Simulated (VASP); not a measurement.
# TiW2N3 (P-62m) in VASP: single point with PBE

Aim: the single point of TiW2N3 with PBE.

All numbers are computed with VASP 6.6.1; they aren't measurements. Logs are shortened: lines on timing, memory, paths and dates and some standing lists are left out, and cuts for length are marked.

## (1) The cell of the first run

Symmetry: P-62m, No. 189, hexagonal system. The conventional cell has a = 4.974 Å, b = 4.974 Å, c = 2.814 Å, α = 90.00°, β = 90.00°, γ = 120.00°. Ti (site symmetry -62m) has 6 N at 2.17 Å and 2 Ti at 2.81 Å and 6 W at 2.87 Å within 2.9 Å. W (site symmetry -6) has 6 N at 2.18 Å and 5 W at 2.81 to 2.87 Å and 3 Ti at 2.87 Å within 2.9 Å. N (site symmetry m2m) has 2 Ti at 2.17 Å and 4 W at 2.18 Å and 8 N at 2.81 to 2.88 Å within 2.9 Å.

## (2) Single point, PBE

The input, INCAR:

```
SYSTEM = TiW2N3
PREC = Accurate
ENCUT = 520
EDIFF = 1E-7
ISMEAR = 0
SIGMA = 0.1
LREAL = .False.
LASPH = .True.
NELM = 60
ALGO = Normal
ISIF = 2
LWAVE = .False.
LCHARG = .True.
GGA = PE
LELF = .True.
LVHAR = .True.
NBANDS = 36
```

The input, KPOINTS:

```
Automatic mesh
0
Gamma
  12 12 14
  0 0 0
```

The input, POSCAR:

```
TiW2N3
1.0
    4.9744196388      0.0000000000      0.0000000000
   -2.4872098194      4.3079737763      0.0000000000
    0.0000000000      0.0000000000      2.8143650522
Ti W N
1 2 3
Direct
    0.0000000000      0.0000000000      0.5000000000
    0.6666666667      0.3333333333      0.5000000000
    0.3333333333      0.6666666667      0.5000000000
    0.6675789703      0.0000000000      0.0000000000
    0.3324210297      0.3324210297      0.0000000000
    0.0000000000      0.6675789703      0.0000000000
```

Potentials or basis: VASP PAW PBE potentials, release 64 (Ti_sv, W_sv, N).

Launch:

```console
> cat potpaw_PBE.64/Ti_sv/POTCAR potpaw_PBE.64/W_sv/POTCAR potpaw_PBE.64/N/POTCAR > POTCAR
> mpirun -np 1 vasp_std > vasp.out
```

OUTCAR:

```text
SYSTEM = TiW2N3
   PREC = Accurate
   ENCUT = 520
   EDIFF = 1E-7
   ISMEAR = 0
   LREAL = .False.
   LASPH = .True.
   NELM = 60
   ISIF = 2
   GGA = PE

 ion  position               nearest neighbor table
   1  0.000  0.000  0.500-   4 2.17   4 2.17   6 2.17   5 2.17   5 2.17   6 2.17   2 2.87   3 2.87
                             2 2.87   3 2.87   2 2.87   3 2.87
   2  0.667  0.333  0.500-   4 2.18   4 2.18   6 2.18   6 2.18   5 2.18   5 2.18   3 2.87   1 2.87
                             3 2.87   1 2.87   1 2.87   3 2.87
   3  0.333  0.667  0.500-   6 2.18   6 2.18   4 2.18   4 2.18   5 2.18   5 2.18   1 2.87   2 2.87
                             2 2.87   1 2.87   1 2.87   2 2.87
   4  0.668  0.000  0.000-   1 2.17   1 2.17   2 2.18   2 2.18   3 2.18   3 2.18
   5  0.332  0.332  0.000-   1 2.17   1 2.17   2 2.18   2 2.18   3 2.18   3 2.18
   6  0.000  0.668  0.000-   1 2.17   1 2.17   3 2.18   3 2.18   2 2.18   2 2.18

  LATTYP: Found a hexagonal cell.
 ALAT       =     4.9744196388
 C/A-ratio  =     0.5657675179

  Lattice vectors:

 A1 = (   4.9744196388,   0.0000000000,   0.0000000000)
 A2 = (  -2.4872098194,   4.3079737763,   0.0000000000)
 A3 = (   0.0000000000,   0.0000000000,   2.8143650522)

Analysis of symmetry for initial positions (statically):
=====================================================================
 Subroutine PRICEL returns:
 Original cell was already a primitive cell.

 Routine SETGRP: Setting up the symmetry group for a
 hexagonal supercell.

 Subroutine GETGRP returns: Found 12 space group operations
 (whereof 12 operations were pure point group operations)
 out of a pool of 24 trial point group operations.

The static configuration has the point symmetry D_3h.

Analysis of symmetry for dynamics (positions and initial velocities):
=====================================================================
 Subroutine PRICEL returns:
 Original cell was already a primitive cell.

 Routine SETGRP: Setting up the symmetry group for a
 hexagonal supercell.

 Subroutine GETGRP returns: Found 12 space group operations
 (whereof 12 operations were pure point group operations)
 out of a pool of 24 trial point group operations.

The dynamic configuration has the point symmetry D_3h.

 Subroutine INISYM returns: Found 12 space group operations
 (whereof 12 operations are pure point group operations),
 and found     1 'primitive' translations

----------------------------------------------------------------------------------------

                                     Primitive cell

  volume of cell :      60.3109

  direct lattice vectors                    reciprocal lattice vectors
     4.974419639  0.000000000  0.000000000     0.201028476  0.116063845  0.000000000
    -2.487209819  4.307973776  0.000000000     0.000000000  0.232127690  0.000000000
     0.000000000  0.000000000  2.814365052     0.000000000  0.000000000  0.355319932

  length of vectors
     4.974419639  4.974419639  2.814365052     0.232127690  0.232127690  0.355319932

  position of ions in fractional coordinates (direct lattice)
     0.000000000  0.000000000  0.500000000
     0.666666667  0.333333333  0.500000000
     0.333333333  0.666666667  0.500000000
     0.667578970  0.000000000  0.000000000
     0.332421030  0.332421030  0.000000000
     0.000000000  0.667578970  0.000000000

  ion indices of the primitive-cell ions
   primitive index   ion index
                 1           1
                 2           2
                 3           3
                 4           4
                 5           5
                 6           6

----------------------------------------------------------------------------------------

 KPOINTS: Automatic mesh

Automatic generation of k-mesh.
 Grid dimensions read from file:
 generate k-points for:   12   12   14

 Generating k-lattice:

  Cartesian coordinates                     Fractional coordinates (reciprocal lattice)
     0.016752373  0.009671987  0.000000000     0.083333333  0.000000000  0.000000000
     0.000000000  0.019343974  0.000000000     0.000000000  0.083333333  0.000000000
     0.000000000  0.000000000  0.025379995     0.000000000  0.000000000  0.071428571

  Length of vectors
     0.019343974  0.019343974  0.025379995

  Shift w.r.t. Gamma in fractional coordinates (k-lattice)
     0.000000000  0.000000000  0.000000000

 Subroutine IBZKPT returns following result:
 ===========================================

 Found    152 irreducible k-points:

 Following reciprocal coordinates:
            Coordinates               Weight
  0.000000  0.000000  0.000000      1.000000
  0.083333 -0.000000  0.000000      6.000000
  0.166667  0.000000  0.000000      6.000000
  0.250000  0.000000  0.000000      6.000000
  0.333333  0.000000  0.000000      6.000000
  0.416667 -0.000000  0.000000      6.000000
[... 16 lines left out ...]
  0.250000  0.000000  0.071429     12.000000
  0.333333  0.000000  0.071429     12.000000
 [... further k-points ...]
   k-points           NKPTS =    152   k-points in BZ     NKDIM =    152   number of bands    NBANDS=     36
   number of dos      NEDOS =    301   number of ions     NIONS =      6
   total plane-waves  NPLWV =  38400
   dimension x,y,z NGX =    40 NGY =   40 NGZ =   24
   dimension x,y,z NGXF=    80 NGYF=   80 NGZF=   48
   ions per type =               1   2   3
   NGX,Y,Z   is equivalent  to a cutoff of  13.37, 13.37, 14.18 a.u.
   NGXF,Y,Z  is equivalent  to a cutoff of  26.74, 26.74, 28.35 a.u.
 SYSTEM =  TiW2N3
   PREC   = accura    normal or accurate (medium, high low for compatibility)
   ISTART =      0    job   : 0-new  1-cont  2-samecut
   ICHARG =      2    charge: 1-file 2-atom 10-const
   ISPIN  =      1    spin polarized calculation?
   LNONCOLLINEAR =      F non collinear calculations
   LSORBIT =      F    spin-orbit coupling
   LASPH  =      T    aspherical Exc in radial PAW
   ENCUT  =  520.0 eV  38.22 Ry    6.18 a.u.   9.25  9.25  5.23*2*pi/ulx,y,z
   NELM   =     60;   NELMIN=  2; NELMDL= -5     # of ELM steps
   EDIFF  = 0.1E-06   stopping-criterion for ELM
   LREAL  =      F    real-space projection
   EDIFFG = 0.1E-05   stopping-criterion for IOM
   NSW    =      0    number of steps for IOM
   IBRION =     -1    ionic relax: 0-MD 1-quasi-New 2-CG
   NFREE  =      0    steps in history (QN), initial steepest desc. (CG)
   ISIF   =      2    stress and relaxation
   ISYM   =      2    0-nonsym 1-usesym 2-fastsym
   POTIM  = 0.5000    time-step for ionic-motion
   TEBEG  =    0.0;   TEEND  =   0.0 temperature during run
   PSTRESS=    0.0 pullay stress
   NELECT =      55.0000    total number of electrons
   NUPDOWN=      -1.0000    fix difference up-down
   EMIN   =  10.00;   EMAX   =-10.00  energy-range for DOS
   EFERMI =   0.00;   METHOD = LEGACY
   ISMEAR =     0;   SIGMA  =   0.10  broadening in eV -4-tet -1-fermi 0-gaus
   EFERMI_NEDOS =   21; number of points for ismear=-14 and -15
   IALGO  =     38    algorithm
   IMIX   =      4    mixing-type and parameters
     AMIX     =   0.40;   BMIX     =  1.00
     AMIX_MAG =   1.60;   BMIX_MAG =  1.00
  volume/ion in A,a.u.               =      10.05        67.83
  Fermi-wavevector in a.u.,A,eV,Ry     =   1.587561  3.000055 34.291444  2.520350
  Thomas-Fermi vector in A             =   2.686700
   LORBIT       =      0    0 simple, 1 ext, 2 COOP (PROOUT), +10 PAW based schemes
   GGA     = PE    functional components
   LHFCALC =     F    Hartree Fock is set to
   AEXX    =    0.0000 exact exchange contribution
   IVDW    =     0    specifies the selected vdW correction
   LEPSILON=     F    determine dielectric tensor
   LRPA    =     F    only Hartree local field effects (RPA)
 non-spin polarized calculation
 Gauss-broadening in eV      SIGMA  =   0.10
  energy-cutoff  :      520.00
  volume of cell :       60.31
 maximum number of plane-waves:      1646
 NGX is ok and might be reduce to    40
   NGX = 19   NGY = 19   NGZ = 11

 number of electron      55.0000008 magnetization

 Free energy of the ion-electron system (eV)
  ---------------------------------------------------
  ext. energy  EPLUGINS =         0.00000000
  ---------------------------------------------------
  free energy    TOTEN  =       -63.25881631 eV

  energy without entropy =      -63.24753132  energy(sigma->0) =      -63.25317381

 E-fermi :  12.4408     XC(G=0): -13.5944

 val. band max:       12.4238905044   @ k =   0.0833   0.0833   0.2857
 cond. band min:      12.4422094416   @ k =   0.4167  -0.0000   0.0714
 fundamental gap:      0.0183189372
 Fermi energy:        12.4407652257

 k-point     1 :       0.0000    0.0000    0.0000
  band No.  band energies     occupation
      1     -63.2858      2.00000
      2     -63.2351      2.00000
      3     -45.1945      2.00000
      4     -27.6942      2.00000
      5     -27.6942      2.00000
      6     -27.4004      2.00000
[... 28 lines left out ...]
     35      14.3064      0.00000
     36      14.6067      0.00000

 k-point     2 :       0.0833   -0.0000    0.0000
  band No.  band energies     occupation
      1     -63.2851      2.00000
      2     -63.2359      2.00000
      3     -45.1945      2.00000
      4     -27.6976      2.00000
      5     -27.6898      2.00000
      6     -27.3990      2.00000
[... 28 lines left out ...]
     35      14.3825      0.00000
     36      14.6237      0.00000

 k-point     3 :       0.1667    0.0000    0.0000
  band No.  band energies     occupation
      1     -63.2829      2.00000
      2     -63.2381      2.00000
      3     -45.1946      2.00000
      4     -27.7065      2.00000
      5     -27.6764      2.00000
      6     -27.3948      2.00000
[... 28 lines left out ...]
     35      14.5043      0.00000
     36      14.6184      0.00000

 k-point     4 :       0.2500    0.0000    0.0000
  band No.  band energies     occupation
      1     -63.2794      2.00000
      2     -63.2416      2.00000
      3     -45.1947      2.00000
      4     -27.7181      2.00000
      5     -27.6547      2.00000
      6     -27.3884      2.00000
[... 28 lines left out ...]
     35      14.7504      0.00000
     36      14.9302      0.00000

 k-point     5 :       0.3333    0.0000    0.0000
  band No.  band energies     occupation
      1     -63.2751      2.00000
      2     -63.2458      2.00000
      3     -45.1949      2.00000
      4     -27.7291      2.00000
      5     -27.6275      2.00000
      6     -27.3805      2.00000
[... 655 lines left out ...]
 k-point    22 :       0.1667    0.0000    0.0714
  band No.  band energies     occupation
      1     -63.2806      2.00000
      2     -63.2359      2.00000
      3     -45.1914      2.00000
      4     -27.7005      2.00000
      5     -27.6705      2.00000
      6     -27.4364      2.00000
[... 28 lines left out ...]
     35      14.5624      0.00000
     36      14.8772      0.00000

 k-point    23 :       0.2500    0.0000    0.0714
  band No.  band energies     occupation
      1     -63.2772      2.00000
      2     -63.2394      2.00000
      3     -45.1915      2.00000
      4     -27.7120      2.00000
      5     -27.6489      2.00000
      6     -27.4298      2.00000
[... 28 lines left out ...]
     35      14.8691      0.00000
     36      15.0480      0.00000

 k-point    24 :       0.3333    0.0000    0.0714
  band No.  band energies     occupation
      1     -63.2729      2.00000
      2     -63.2437      2.00000
      3     -45.1917      2.00000
      4     -27.7230      2.00000
      5     -27.6219      2.00000
      6     -27.4218      2.00000
[... 28 lines left out ...]
     35      14.9695      0.00000
     36      15.2345      0.00000

 [... further k-points ...]

------------------------ aborting loop because EDIFF is reached ----------------------------------------

  FORCE on cell =-STRESS in cart. coord.  units (eV):
  Direction    XX          YY          ZZ          XY          YZ          ZX
  --------------------------------------------------------------------------------------
  -------------------------------------------------------------------------------------
  Total        0.3893208      0.3893208      0.5519605      0.0000000      0.0000000     -0.0000000
  in kB       10.3424226     10.3424226     14.6629953      0.0000000      0.0000000     -0.0000000
  external PRESSURE =      11.7826135 kB  Pullay stress =       0.0000000 kB

 VOLUME and BASIS-vectors are now :
 -----------------------------------------------------------------------------
  energy-cutoff  :      520.00
  volume of cell :       60.31
      direct lattice vectors                 reciprocal lattice vectors
     4.974419639  0.000000000  0.000000000     0.201028476  0.116063845  0.000000000
    -2.487209819  4.307973776  0.000000000     0.000000000  0.232127690  0.000000000
     0.000000000  0.000000000  2.814365052     0.000000000  0.000000000  0.355319932

 POSITION                                       TOTAL-FORCE (eV/Angst)
 -----------------------------------------------------------------------------------
      0.00000      0.00000      1.40718         0.000000     -0.000000      0.000000
      2.48721      1.43599      1.40718         0.000000     -0.000000      0.000000
     -0.00000      2.87198      1.40718         0.000000     -0.000000      0.000000
      3.32082      0.00000      0.00000         0.036068     -0.000000      0.000000
      0.82680      1.43206      0.00000        -0.018034     -0.031236      0.000000
     -1.66041      2.87591      0.00000        -0.018034      0.031236      0.000000
 -----------------------------------------------------------------------------------
    total drift:                                0.000000      0.000000     -0.000000

  FREE ENERGIE OF THE ION-ELECTRON SYSTEM (eV)
  ---------------------------------------------------
  free  energy   TOTEN  =       -63.2588163066 eV

  energy  without entropy=      -63.2475313211  energy(sigma->0) =      -63.25317381
```

Wall time 4.3 min (1 thread of Intel Xeon Platinum 8375C at 2.90GHz (Ice Lake), shared host); peak memory 0.4 GiB.

What came out:

```
Free energy   : -63.2588 eV
Pressure      : 1.2 GPa
Largest force : 0.036 eV/Å
```

Forces on the atoms (eV/Å):
```
Ti   0.000  0.000  0.000
W    0.000  0.000  0.000
W    0.000  0.000  0.000
N    0.036  0.000  0.000
N   -0.018 -0.031  0.000
N   -0.018  0.031  0.000
```

Stress tensor (GPa, compression positive):
```
1.03 0.00 0.00
0.00 1.03 0.00
0.00 0.00 1.47
```

Caveat: spin-orbit coupling is left out, which moves the levels of the heavy elements.
